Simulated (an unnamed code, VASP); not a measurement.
# Bi2Te3 in VASP and in the unnamed code

File INCAR:

```
SYSTEM = Bi2Te3
PREC = Accurate
ENCUT = 520
EDIFF = 1E-8
ISMEAR = -1
SIGMA = 0.08
LREAL = .False.
LASPH = .True.
NELM = 60
ALGO = Normal
ISIF = 2
LWAVE = .False.
LCHARG = .False.
GGA = PS
LEFG = .True.
NBANDS = 32
```

File KPOINTS:

```
Automatic mesh
0
Gamma
  7 7 7
  0 0 0
```

File POSCAR:

```
Bi2Te3
1.0
    2.1930005584      1.2661294627      9.9623566000
   -2.1930005584      1.2661294627      9.9623566000
    0.0000000000     -2.5322589254      9.9623566000
Bi Te
2 3
Direct
    0.4000000000      0.4000000000      0.4000000000
    0.6000000000      0.6000000000      0.6000000000
    0.0000000000      0.0000000000      0.0000000000
    0.2095000000      0.2095000000      0.2095000000
    0.7905000000      0.7905000000      0.7905000000
```

Input for the unnamed code:

```yaml
crystal:
  lattice:
    - [2.1930005584, 1.2661294627, 9.9623566]
    - [-2.1930005584, 1.2661294627, 9.9623566]
    - [0.0, -2.5322589254, 9.9623566]
  atoms:
    - { symbol: Bi, position: [0.4, 0.4, 0.4] }
    - { symbol: Bi, position: [0.6, 0.6, 0.6] }
    - { symbol: Te, position: [0.0, 0.0, 0.0] }
    - { symbol: Te, position: [0.2095, 0.2095, 0.2095] }
    - { symbol: Te, position: [0.7905, 0.7905, 0.7905] }
kpoints:
  mp_grid: { grid: [7, 7, 7] }
scf:
  occupations: { method: fermi_dirac, width: 0.08 }
hamiltonian:
  xc: pbesol
  pseudopotentials: { kind: all_electron, datasets: crystal }
output:
  forces: true
  stress: true
  eigenvalues: true
  efg: { contact_densities: true }
```

Change from the starting cell: zz strain of -2 %, crystal datasets.

Alike in both runs: task electric field gradients; functional PBEsol; k mesh 7 × 7 × 7; occupations fermi-dirac, width 0.08 eV; no spin polarisation.

|  | VASP | unnamed code |
| --- | --- | --- |
| version | VASP 6.6.1 | unnamed code |
| potentials or method | VASP PAW PBE potentials, release 64 (Bi_d, Te), cutoff 520 eV | all-electron PAW with datasets made for the crystal, scalar-relativistic |

|  | VASP | unnamed code | unnamed code less VASP |
| --- | --- | --- | --- |
| pressure (GPa) | 0.5 | 0.5 | 0.00 |
| traceless stress, the component that is largest in VASP (GPa) | 0.27 | 0.27 | 0.000 |
| rms of the force components (eV/Å) | 0.028 | 0.021 | -0.0065 |
| size of Vzz on the site where it differs most (V/Å²) | 74.8 | 79.0 | +4.27 |

VASP's potentials were made for PBE, not for PBEsol. Atom by atom the forces differ by 0.007 eV/Å (rms over components). The unnamed code ran all-electron here, and VASP with PAW potentials.

Neither program's run includes spin-orbit coupling.

Time and hardware:

|  | VASP | unnamed code |
| --- | --- | --- |
| wall time | not given | 8.6 s |
| run on | 1 core | 2 threads |
| processor | Intel Xeon Platinum 8488C (Sapphire Rapids) | Intel Xeon 6975P-C (Granite Rapids) |
| launch command | `mpirun -np 1 vasp_std > vasp.out` | `dft run input.yaml --threads 2 --pin off --max-ram 8192MiB --backend cpu --events-out ev --progress --plain --runs-dir out` |

Each time is that of a single run on a host shared with other jobs, which can slow it. A time includes anything else that the run computed. The unnamed code was a development build.
